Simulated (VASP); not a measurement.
Here is a VASP 6.6.1 calculation.

INCAR

```
PREC     = Accurate       # precision mode
ENCUT    = 600            # plane-wave cutoff, eV
EDIFF    = 1E-6           # SCF threshold, eV
ISMEAR   = 1              # smearing method
SIGMA    = 0.1            # smearing width, eV
LREAL    = F              # projectors in reciprocal space
LASPH    = T              # aspherical terms in the spheres
NELM     = 120            # most SCF steps
ALGO     = Normal         # electronic algorithm
ISIF     = 2              # what is computed and relaxed
LWAVE    = F              # write WAVECAR
LCHARG   = F              # write CHGCAR
GGA      = PE             # functional
NBANDS   = 11             # bands
GGA_COMPAT= F
```

Contents of KPOINTS:

```
regular mesh
0
Gamma
  9 9 7
```

POSCAR

```
MgB2
1.0
    3.0850000000      0.0000000000      0.0000000000
   -1.5425000000      2.6716880000      0.0000000000
    0.0000000000      0.0000000000      3.5230000000
Mg B
1 2
Direct
    0.0000000000      0.0000000000      0.0000000000
    0.3333330000      0.6666670000      0.5000000000
    0.6666670000      0.3333330000      0.5000000000
```

Potentials or basis: VASP PAW PBE potentials, release 64 (Mg, B).

The run is started by

```console
$ cat potpaw_PBE.64/Mg/POTCAR potpaw_PBE.64/B/POTCAR > POTCAR
$ mpirun -np 1 vasp_std > vasp.out
```

Estimate the band gap on the k mesh.

zero (bands 4 and 5 overlap by 3.66 eV).

What does it give for the pressure?

-1.2 GPa.

Stress tensor (GPa, compression positive):
```
-1.99  0.00  0.00
 0.00 -1.99  0.00
 0.00  0.00  0.26
```

Timing: the PBE single point behind this (3 atoms in its input) took 12 s of wall time on one MPI rank of Intel Xeon 8481C. The host was shared with other jobs.
